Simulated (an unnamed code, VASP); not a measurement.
# One calculation of SnO2, two programs

```xyz
6
Lattice="4.9792 0.0000 0.0000 0.0000 4.9792 0.0000 0.0000 0.0000 3.1658" Properties=species:S:1:pos:R:3 pbc="T T T"
Sn    2.4896    2.4896    1.5829
Sn    0.0000    0.0000    0.0000
O     1.5318    1.5319    0.0000
O     4.0214    0.9577    1.5829
O     0.9578    4.0215    1.5829
O     3.4474    3.4473    0.0000
```

Alike in both runs: functional PBE; k mesh 6 × 6 × 10; occupations gaussian, width 0.05 eV; no spin polarisation.

The unnamed code relaxed the structure, and its values are those at the end. VASP's run is a single point on that final structure, the one shown.

```csv
,VASP,unnamed code
version,VASP 6.6.1,unnamed code
potentials or method,"VASP PAW PBE potentials, release 64 (Sn_d, O)","scalar-relativistic, plane waves, PAW"
plane-wave cutoff (eV),520,520
valence electrons in the cell,52,52
```

|  | VASP | unnamed code | unnamed code less VASP |
| --- | --- | --- | --- |
| gap on the k mesh at the Fermi level (eV) | 0.53 | 0.54 | +0.015 |
| least direct gap on the mesh (eV) | 0.53 | 0.54 | +0.015 |
| pressure (GPa) | -3.5 | -4.0 | -0.54 |
| rms of the force components (eV/Å) | 0.017 | 0.000 | -0.0169 |

The unnamed code's warnings: stress scf threshold loose.

Time and hardware:

- unnamed code: 8.3 s of wall time on 2 threads of an AMD EPYC 9R45 (Zen 5), started by `dft run input.yaml --threads 2 --pin off --max-ram 4096MiB --backend cpu --events-out ev --progress --plain --runs-dir out`.

Each run was timed once on a shared host, so it is rough. The unnamed code's time covers its whole relaxation, of 3 steps. The unnamed code was a development build. These times show the scale of the cost.
